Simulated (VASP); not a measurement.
# BC5: single point with PBE

The system is BC5.

```xyz
6
Lattice="0.0000 2.9397 2.9397 2.9397 0.0000 2.9397 2.9397 2.9397 0.0000" Properties=species:S:1:pos:R:3 pbc="T T T"
B     0.0000    0.0000    0.0000
C     3.4940    2.3854    3.4940
C     3.4940    3.4940    2.3854
C     2.3854    2.3854    2.3854
C     2.3854    3.4940    3.4940
C     4.4096    4.4096    4.4096
```

The cell was generated, and may not be a known phase.

- Program: VASP 6.6.1
- Task: single point
- Functional: PBE
- Potentials or basis: VASP PAW PBE potentials, release 64 (B, C)
- Cutoff: 600 eV
- k mesh: 6 × 6 × 6
- Occupations: gaussian, width 0.1 eV
- Spin: collinear spin
- Starting moments: [0.0, 1.0, 1.0, 1.0, 1.0, 1.0] μB

The pressure is 0.1 GPa, the largest force is 0.073 eV/Å and the net moment is 0.00 μB per cell. The valence electrons inside the program's atomic spheres are B 1.28; C 2.31, 1.98 (each value once).

Forces in eV/Å, atoms in the order of the input:
```
B    0.000  0.000  0.000
C    0.042 -0.042  0.042
C    0.042  0.042 -0.042
C   -0.042 -0.042 -0.042
C   -0.042  0.042  0.042
C    0.000  0.000  0.000
```

Levels at points of the mesh, in eV from the Fermi level:
Spin up:
| k point | band 10 | band 11 | band 12 | band 13 | band 14 | band 15 |
| --- | --- | --- | --- | --- | --- | --- |
| (0.00, 0.00, 0.00) | -2.14 | -2.14 | -0.57 | -0.09 | -0.09 | -0.09 |
| (0.50, 0.00, 0.00) | -1.36 | -0.40 | -0.40 | 0.68 | 0.68 | 1.82 |
| (0.50, 0.50, 0.00) | -0.30 | -0.30 | 0.14 | 0.14 | 1.52 | 2.07 |
Spin down:
```csv
k point,band 9,band 10,band 11,band 12,band 13,band 14,band 15,band 16
"(0.00, 0.00, 0.00)",-3.71,-2.14,-2.14,-0.57,-0.09,-0.09,-0.09,4.18
"(0.50, 0.00, 0.00)",-2.87,-1.36,-0.40,-0.40,0.68,0.68,1.82,4.51
"(0.50, 0.50, 0.00)",-0.89,-0.30,-0.30,0.14,0.14,1.52,2.07,3.65
```

Wall time 2.3 min on 1 thread of Intel Xeon 8481C (shared host), peak memory 0.24 GiB.
